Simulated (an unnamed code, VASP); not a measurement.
## One calculation of SnO2, two programs

```
CELL_PARAMETERS angstrom
4.73515 0.00000 0.00000
0.00000 5.75091 0.00000
0.00000 0.00000 5.24711
ATOMIC_POSITIONS crystal
Sn 0.50000 0.66545 0.75000
Sn 0.00000 0.83455 0.25000
Sn 0.50000 0.33455 0.25000
Sn 0.00000 0.16545 0.75000
O 0.73031 0.60712 0.07860
O 0.23031 0.89288 0.92140
O 0.76969 0.89288 0.57860
O 0.26969 0.60712 0.42140
O 0.73031 0.39288 0.57860
O 0.23031 0.10712 0.42140
O 0.76969 0.10712 0.07860
O 0.26969 0.39288 0.92140
```

Alike in both runs: task single point; functional PBE; k mesh 8 × 8 × 8; occupations gaussian, width 0.05 eV; no spin polarisation.

```csv
,VASP,unnamed code
version,VASP 6.6.1,unnamed code
potentials or method,"VASP PAW PBE potentials, release 64 (Sn_d, O)","scalar-relativistic, plane waves, PAW"
plane-wave cutoff (eV),520,420
valence electrons in the cell,104,104
```

The unnamed code gave:

- gap on the k mesh at the Fermi level (eV): 1.36
- pressure (GPa): 7.0
- traceless stress, the component that is largest in VASP (GPa): 0.28
- rms of the force components (eV/Å): 0.044

Which values does VASP return?

gap on the k mesh at the Fermi level (eV): 1.35; pressure (GPa): 7.7; traceless stress, the component that is largest in VASP (GPa): 0.38; rms of the force components (eV/Å): 0.051.

Atom by atom the forces differ by 0.008 eV/Å (rms over components).

How long it took:

|  | VASP | unnamed code |
| --- | --- | --- |
| wall time | not given | 57 s |
| run on | 4 cores (one MPI rank each) | 4 threads |
| processor | AMD EPYC 7R43 (Zen 3) | Intel Xeon 6975P-C (Granite Rapids) |
| launch command | `mpirun -np 4 vasp_std > vasp.out` | `dft run input.yaml --threads 4 --pin off --max-ram 9216MiB --backend cpu --events-out ev --progress --plain --runs-dir out` |

Each run was timed once on a host shared with other jobs, which can slow it. A run may also have computed things that aren't shown. The unnamed code was a development build.
